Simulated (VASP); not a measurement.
# In3Se (Pm-3m) in VASP: notebook

Aim: see how the results for In3Se move with the level of theory and the settings. Levels: PBE0, PBEsol. Tasks: single point.

Everything below comes from runs of VASP 6.6.1. Logs are shortened: lines on timing, memory, paths and dates and some standing lists are left out, and cuts for length are marked.

## (1) The cell of the first run

Symmetry: Pm-3m, No. 221, cubic system. Conventional cell: a = 4.804 Å, b = 4.804 Å, c = 4.804 Å, α = 90.00°, β = 90.00°, γ = 90.00°. Within 4.5 Å of In (site symmetry 4/mmm) lie 8 In at 3.40 Å and 4 Se at 3.40 Å. Within 4.5 Å of Se (site symmetry m-3m) lie 12 In at 3.40 Å.

## (2) Single point, PBE0

The input, POSCAR:

```
In3Se
1.0
    4.8037580000      0.0000000000      0.0000000000
    0.0000000000      4.8037580000      0.0000000000
    0.0000000000      0.0000000000      4.8037580000
In Se
3 1
Direct
    0.5000000000      0.5000000000      0.0000000000
    0.5000000000      0.0000000000      0.5000000000
    0.0000000000      0.5000000000      0.5000000000
    0.0000000000      0.0000000000      0.0000000000
```

The input, INCAR.step1:

```
SYSTEM = In3Se
PREC = Accurate
ENCUT = 450
EDIFF = 1E-5
ISMEAR = -1
SIGMA = 0.05
LREAL = .False.
LASPH = .True.
NELM = 120
ALGO = Normal
ISIF = 2
LWAVE = .True.
NBANDS = 30
GGA = PE
GGA_COMPAT = .False.
KPAR = 8
```

The input, INCAR.step2:

```
SYSTEM = In3Se
PREC = Accurate
ENCUT = 450
EDIFF = 1E-6
ISMEAR = -1
SIGMA = 0.05
LREAL = .False.
LASPH = .True.
NELM = 120
ALGO = Normal
ISIF = 2
LWAVE = .False.
LCHARG = .True.
GGA = PE
LHFCALC = .True.
AEXX = 0.25
PRECFOCK = Normal
LVHAR = .True.
NBANDS = 30
ISTART = 1
GGA_COMPAT = .False.
KPAR = 8
```

The input, KPOINTS:

```
regular mesh
0
Gamma
  3 3 3
  0 0 0
```

Potentials or basis: VASP PAW PBE potentials, release 64 (In_d, Se).

The run is started by

```bash
> cat potpaw_PBE.64/In_d/POTCAR potpaw_PBE.64/Se/POTCAR > POTCAR
> cp INCAR.step1 INCAR
> mpirun -np 8 vasp_std > vasp.out
> cp INCAR.step2 INCAR
> mpirun -np 8 vasp_std > vasp.out
```

OUTCAR:

```text
SYSTEM = In3Se
   PREC = Accurate
   ENCUT = 450
   EDIFF = 1E-6
   ISMEAR = -1
   LREAL = .False.
   LASPH = .True.
   NELM = 120
   ISIF = 2
   GGA = PE
   LHFCALC = .True.
   AEXX = 0.25
   PRECFOCK = Normal
   ISTART = 1

 ion  position               nearest neighbor table
   1  0.500  0.500  0.000-   2 3.40   3 3.40   4 3.40   2 3.40   3 3.40   2 3.40   4 3.40   2 3.40
                             3 3.40   4 3.40   3 3.40   4 3.40
   2  0.500  0.000  0.500-   1 3.40   3 3.40   4 3.40   1 3.40   4 3.40   1 3.40   3 3.40   1 3.40
                             3 3.40   4 3.40   4 3.40   3 3.40
   3  0.000  0.500  0.500-   1 3.40   2 3.40   4 3.40   1 3.40   4 3.40   2 3.40   4 3.40   4 3.40
                             1 3.40   2 3.40   1 3.40   2 3.40
   4  0.000  0.000  0.000-   1 3.40   2 3.40   3 3.40   2 3.40   3 3.40   1 3.40   3 3.40   3 3.40
                             1 3.40   2 3.40   2 3.40   1 3.40

  LATTYP: Found a simple cubic cell.
 ALAT       =     4.8037580000

  Lattice vectors:

 A1 = (   4.8037580000,   0.0000000000,   0.0000000000)
 A2 = (   0.0000000000,   4.8037580000,   0.0000000000)
 A3 = (   0.0000000000,   0.0000000000,   4.8037580000)

Analysis of symmetry for initial positions (statically):
=====================================================================
 Subroutine PRICEL returns:
 Original cell was already a primitive cell.

 Routine SETGRP: Setting up the symmetry group for a
 simple cubic supercell.

 Subroutine GETGRP returns: Found 48 space group operations
 (whereof 48 operations were pure point group operations)
 out of a pool of 48 trial point group operations.

The static configuration has the point symmetry O_h .

Analysis of symmetry for dynamics (positions and initial velocities):
=====================================================================
 Subroutine PRICEL returns:
 Original cell was already a primitive cell.

 Routine SETGRP: Setting up the symmetry group for a
 simple cubic supercell.

 Subroutine GETGRP returns: Found 48 space group operations
 (whereof 48 operations were pure point group operations)
 out of a pool of 48 trial point group operations.

The dynamic configuration has the point symmetry O_h .

 Subroutine INISYM returns: Found 48 space group operations
 (whereof 48 operations are pure point group operations),
 and found     1 'primitive' translations

----------------------------------------------------------------------------------------

                                     Primitive cell

  volume of cell :     110.8520

  direct lattice vectors                    reciprocal lattice vectors
     4.803758000  0.000000000  0.000000000     0.208170353  0.000000000  0.000000000
     0.000000000  4.803758000  0.000000000     0.000000000  0.208170353  0.000000000
     0.000000000  0.000000000  4.803758000     0.000000000  0.000000000  0.208170353

  length of vectors
     4.803758000  4.803758000  4.803758000     0.208170353  0.208170353  0.208170353

  position of ions in fractional coordinates (direct lattice)
     0.500000000  0.500000000  0.000000000
     0.500000000  0.000000000  0.500000000
     0.000000000  0.500000000  0.500000000
     0.000000000  0.000000000  0.000000000

  ion indices of the primitive-cell ions
   primitive index   ion index
                 1           1
                 2           2
                 3           3
                 4           4

----------------------------------------------------------------------------------------

 KPOINTS: regular mesh

Automatic generation of k-mesh.
 Grid dimensions read from file:
 generate k-points for:    3    3    3

 Generating k-lattice:

  Cartesian coordinates                     Fractional coordinates (reciprocal lattice)
     0.069390118  0.000000000  0.000000000     0.333333333  0.000000000  0.000000000
     0.000000000  0.069390118  0.000000000     0.000000000  0.333333333  0.000000000
     0.000000000  0.000000000  0.069390118     0.000000000  0.000000000  0.333333333

  Length of vectors
     0.069390118  0.069390118  0.069390118

  Shift w.r.t. Gamma in fractional coordinates (k-lattice)
     0.000000000  0.000000000  0.000000000

 Subroutine IBZKPT returns following result:
 ===========================================

 Found      4 irreducible k-points:

 Following reciprocal coordinates:
            Coordinates               Weight
  0.000000  0.000000  0.000000      1.000000
  0.333333  0.000000  0.000000      6.000000
  0.333333  0.333333  0.000000     12.000000
  0.333333  0.333333  0.333333      8.000000
   k-points           NKPTS =      4   k-points in BZ     NKDIM =     27   number of bands    NBANDS=     30
   number of dos      NEDOS =    301   number of ions     NIONS =      4
   total plane-waves  NPLWV =  46656
   dimension x,y,z NGX =    36 NGY =   36 NGZ =   36
   dimension x,y,z NGXF=    72 NGYF=   72 NGZF=   72
   ions per type =               3   1
   NGX,Y,Z   is equivalent  to a cutoff of  12.46, 12.46, 12.46 a.u.
   NGXF,Y,Z  is equivalent  to a cutoff of  24.92, 24.92, 24.92 a.u.
 SYSTEM =  In3Se
   PREC   = accura    normal or accurate (medium, high low for compatibility)
   ISTART =      1    job   : 0-new  1-cont  2-samecut
   ICHARG =      0    charge: 1-file 2-atom 10-const
   ISPIN  =      1    spin polarized calculation?
   LNONCOLLINEAR =      F non collinear calculations
   LSORBIT =      F    spin-orbit coupling
   LASPH  =      T    aspherical Exc in radial PAW
   ENCUT  =  450.0 eV  33.07 Ry    5.75 a.u.   8.31  8.31  8.31*2*pi/ulx,y,z
   NELM   =    120;   NELMIN=  2; NELMDL=  0     # of ELM steps
   EDIFF  = 0.1E-05   stopping-criterion for ELM
   LREAL  =      F    real-space projection
   EDIFFG = 0.1E-04   stopping-criterion for IOM
   NSW    =      0    number of steps for IOM
   IBRION =     -1    ionic relax: 0-MD 1-quasi-New 2-CG
   NFREE  =      0    steps in history (QN), initial steepest desc. (CG)
   ISIF   =      2    stress and relaxation
   ISYM   =      3    0-nonsym 1-usesym 2-fastsym
   POTIM  = 0.5000    time-step for ionic-motion
   TEBEG  =    0.0;   TEEND  =   0.0 temperature during run
   PSTRESS=    0.0 pullay stress
   NELECT =      45.0000    total number of electrons
   NUPDOWN=      -1.0000    fix difference up-down
   EMIN   =  10.00;   EMAX   =-10.00  energy-range for DOS
   EFERMI =   0.00;   METHOD = LEGACY
   ISMEAR =    -1;   SIGMA  =   0.05  broadening in eV -4-tet -1-fermi 0-gaus
   EFERMI_NEDOS =   21; number of points for ismear=-14 and -15
   IALGO  =     38    algorithm
   IMIX   =      1    mixing-type and parameters
     AMIX     =   0.40;   BMIX     =  1.00
     AMIX_MAG =   1.60;   BMIX_MAG =  1.00
  volume/ion in A,a.u.               =      27.71       187.02
  Fermi-wavevector in a.u.,A,eV,Ry     =   1.212173  2.290675 19.991897  1.469363
  Thomas-Fermi vector in A             =   2.347665
   LORBIT       =      0    0 simple, 1 ext, 2 COOP (PROOUT), +10 PAW based schemes
   GGA     = PE    functional components
   LHFCALC =     T    Hartree Fock is set to
   PRECFOCK=normal    Normal, Fast or Accurate (Low or Medium for compatibility)
   ENCUT4O =  -1.0   cutoff for four orbital integrals eV
   NKREDX  =     1    reduce k-point grid by
   NKREDY  =     1    reduce k-point grid by
   NKREDZ  =     1    reduce k-point grid by
   AEXX    =    0.2500 exact exchange contribution
   HFSCREEN=    0.0000 screening length (either q_TF or 0.3 A-1)
   HFSCREENC=   0.0000 screening length for correlation (either q_TF or 0.3 A-1)
   ENCUTFOCK=  -1.0 apply spherical cutoff to Coloumb kernel
   IVDW    =     0    specifies the selected vdW correction
   LEPSILON=     F    determine dielectric tensor
   LRPA    =     F    only Hartree local field effects (RPA)
 non-spin polarized calculation
  energy-cutoff  :      450.00
  volume of cell :      110.85
 maximum number of plane-waves:      2469
 NGX is ok and might be reduce to    36

 number of electron      45.0000025 magnetization

 Free energy of the ion-electron system (eV)
  ---------------------------------------------------
  ext. energy  EPLUGINS =         0.00000000
  ---------------------------------------------------
  free energy    TOTEN  =       -14.78982899 eV

  energy without entropy =      -14.78345111  energy(sigma->0) =      -14.78664005

 E-fermi :   6.1211     XC(G=0):  -7.6963

 val. band max:        6.0012599201   @ k =   0.3333   0.0000   0.0000
 cond. band min:       6.6940708885   @ k =   0.3333   0.0000   0.0000
 fundamental gap:      0.6928109684
 Fermi energy:         6.1211473613

 k-point     1 :       0.0000    0.0000    0.0000
  band No.  band energies     occupation
      1     -11.3996      2.00000
      2     -11.3985      2.00000
      3     -11.3971      2.00000
      4     -11.3945      2.00000
      5     -11.2877      2.00000
      6     -11.2877      2.00000
[... 22 lines left out ...]
     29      11.9061      0.00000
     30      13.6062      0.00000

 k-point     2 :       0.3333    0.0000    0.0000
  band No.  band energies     occupation
      1     -11.3844      2.00000
      2     -11.3171      2.00000
      3     -11.3066      2.00000
      4     -11.3051      2.00000
      5     -11.2767      2.00000
      6     -11.2316      2.00000
[... 22 lines left out ...]
     29      12.7971      0.00000
     30      13.3713      0.00000

 k-point     3 :       0.3333    0.3333    0.0000
  band No.  band energies     occupation
      1     -11.3190      2.00000
      2     -11.3170      2.00000
      3     -11.2687      2.00000
      4     -11.2637      2.00000
      5     -11.2405      2.00000
      6     -11.2259      2.00000
[... 22 lines left out ...]
     29      11.0616      0.00000
     30      11.4671      0.00000

 k-point     4 :       0.3333    0.3333    0.3333
  band No.  band energies     occupation
      1     -11.3453      2.00000
      2     -11.3082      2.00000
      3     -11.3000      2.00000
      4     -11.3000      2.00000
      5     -11.2428      2.00000
      6     -11.2399      2.00000
[... 22 lines left out ...]
     29      13.6806      0.00000
     30      14.6081      0.00000

------------------------ aborting loop because EDIFF is reached ----------------------------------------

  FORCE on cell =-STRESS in cart. coord.  units (eV):
  Direction    XX          YY          ZZ          XY          YZ          ZX
  --------------------------------------------------------------------------------------
  -------------------------------------------------------------------------------------
  Total       -0.6827197     -0.6827197     -0.6827197     -0.0000000     -0.0000000      0.0000000
  in kB       -9.8675572     -9.8675572     -9.8675572     -0.0000000     -0.0000000      0.0000000
  external PRESSURE =      -9.8675572 kB  Pullay stress =       0.0000000 kB

 VOLUME and BASIS-vectors are now :
 -----------------------------------------------------------------------------
  energy-cutoff  :      450.00
  volume of cell :      110.85
      direct lattice vectors                 reciprocal lattice vectors
     4.803758000  0.000000000  0.000000000     0.208170353  0.000000000  0.000000000
     0.000000000  4.803758000  0.000000000     0.000000000  0.208170353  0.000000000
     0.000000000  0.000000000  4.803758000     0.000000000  0.000000000  0.208170353

 POSITION                                       TOTAL-FORCE (eV/Angst)
 -----------------------------------------------------------------------------------
      2.40188      2.40188      0.00000         0.000000      0.000000      0.000000
      2.40188      0.00000      2.40188         0.000000      0.000000      0.000000
      0.00000      2.40188      2.40188         0.000000      0.000000      0.000000
      0.00000      0.00000      0.00000         0.000000      0.000000      0.000000
 -----------------------------------------------------------------------------------
    total drift:                               -0.000000      0.000000     -0.000000

  FREE ENERGIE OF THE ION-ELECTRON SYSTEM (eV)
  ---------------------------------------------------
  free  energy   TOTEN  =       -14.7898289909 eV

  energy  without entropy=      -14.7834511149  energy(sigma->0) =      -14.78664005
```

It took 22 min on 8 MPI ranks of Intel Xeon Platinum 8259CL at 2.50GHz (Skylake/Cascade Lake), shared host; peak memory 0.23 GiB.

Results:

```yaml
Free_energy: -14.7898 eV
Pressure: -1.0 GPa
Band_gap_on_the_k_mesh: zero (an odd number of electrons rules out a gap without spin polarisation)
```

Caveat: the k points lie up to 0.44 Å⁻¹ apart, too coarse for converged energies and pressures of a metal; the PAW data sets were made with another functional, which shifts forces and pressure a little; spin-orbit coupling is left out, which moves the levels of the heavy elements.

## (3) Single point, PBEsol, non-collinear spin, zero start, spin-orbit coupling

The input, INCAR:

```
ALGO = Normal
EDIFF = 1E-6
ENCUT = 520
GGA = PS
GGA_COMPAT = F
ISIF = 2
ISMEAR = -1
LASPH = T
LCHARG = F
LORBIT = 11
LORBMOM = T
LREAL = F
LSORBIT = T
LWAVE = F
MAGMOM = 0 0 0 0 0 0 0 0 0 0 0 0
NBANDS = 59
NELM = 150
PREC = Accurate
SIGMA = 0.05
```

The input, KPOINTS:

```
k-points
0
Gamma
  6 6 6
```

POSCAR is that of step 2.

Potentials or basis: VASP PAW PBE potentials, release 64 (In_d, Se).

The run is started by

```bash
> cat potpaw_PBE.64/In_d/POTCAR potpaw_PBE.64/Se/POTCAR > POTCAR
> mpirun -np 1 vasp_ncl > vasp.out
```

It took 97 s on 1 thread of AMD EPYC 9R45 (Zen 5), shared host; peak memory 0.45 GiB.

Results (log left out):

* Free energy: -13.2718 eV
* Pressure: -3.0 GPa
* Net moment: 0.00 μB per cell
* Valence electrons inside the program's atomic spheres: In 11.27; Se 3.71

Moments on the atoms (μB; x, y, z):
```
In  0.00 0.00 0.00
In  0.00 0.00 0.00
In  0.00 0.00 0.00
Se  0.00 0.00 0.00
```

Caveat: the PAW data sets were made with another functional, which shifts forces and pressure a little.

The gap in the log of VASP goes by the Fermi energy; the results here count the filled bands.